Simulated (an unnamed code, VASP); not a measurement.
CaS in VASP and in the unnamed code

INCAR

```
PREC = Accurate ; ENCUT = 500
EDIFF = 1E-6 ; ISMEAR = 0
SIGMA = 0.02 ; LREAL = F
LASPH = T ; NELM = 120
ALGO = Normal ; ISIF = 2
LWAVE = F ; LCHARG = F
NBANDS = 15 ; GGA_COMPAT = F
```

Contents of KPOINTS:

```
regular mesh
0
Gamma
  8 8 8
```

File POSCAR:

```
CaS
1.0
    4.0206091600      0.0000000000      0.0000000000
    2.0103045800      3.4819496712      0.0000000000
    2.0103045800      1.1606498904      3.2828136324
Ca S
1 1
Direct
    0.0000000000      0.0000000000      0.0000000000
    0.5000000000      0.5000000000      0.5000000000
```

The input input.yaml:

```yaml
crystal:
  lattice:
    - [4.02060916, 0.0, 0.0]
    - [2.01030458, 3.4819496712, 0.0]
    - [2.01030458, 1.1606498904, 3.2828136324]
  atoms:
    - { symbol: Ca, position: [0.0, 0.0, 0.0] }
    - { symbol: S, position: [0.5, 0.5, 0.5] }
hamiltonian:
  xc: lda
  pseudopotentials: { kind: paw }
kpoints:
  mp_grid: { grid: [8, 8, 8] }
scf:
  occupations: { method: gaussian, width: 0.02 }
output:
  forces: true
  stress: true
  eigenvalues: true
  write_density: true
  write_potential: true
  elf: true
  volumetric_format: npy
```

Alike in both runs: task single point; functional LDA; k mesh 8 × 8 × 8; occupations gaussian, width 0.02 eV; no spin polarisation.

|  | VASP | unnamed code |
| --- | --- | --- |
| version | VASP 6.6.1 | unnamed code |
| potentials or method | VASP PAW LDA potentials, release 64 (Ca_sv, S) | unnamed-code PAW |
| plane-wave cutoff (eV) | 500 | 420 |
| valence electrons in the cell | 16 | 16 |

```tsv
	VASP	unnamed code	unnamed code less VASP
gap on the k mesh at the Fermi level (eV)	2.13	2.14	+0.010
least direct gap on the mesh (eV)	2.95	2.96	+0.010
pressure (GPa)	-3.6	-3.8	-0.19
```

LDA's correlation is that of Perdew and Zunger in VASP and of Perdew and Wang (1992) in the unnamed code.

How long it took:

- unnamed code: 1.2 s of wall time on 1 thread of an Intel Xeon at 2.3 GHz, started by `dft run input.yaml --threads 1 --pin off --max-ram 3584MiB --backend cpu --events-out ev --progress --plain --runs-dir out`.

Each run was timed once on a shared host, so it is rough. A time includes anything else that the run computed. The unnamed code was a development build. These times show the scale of the cost.
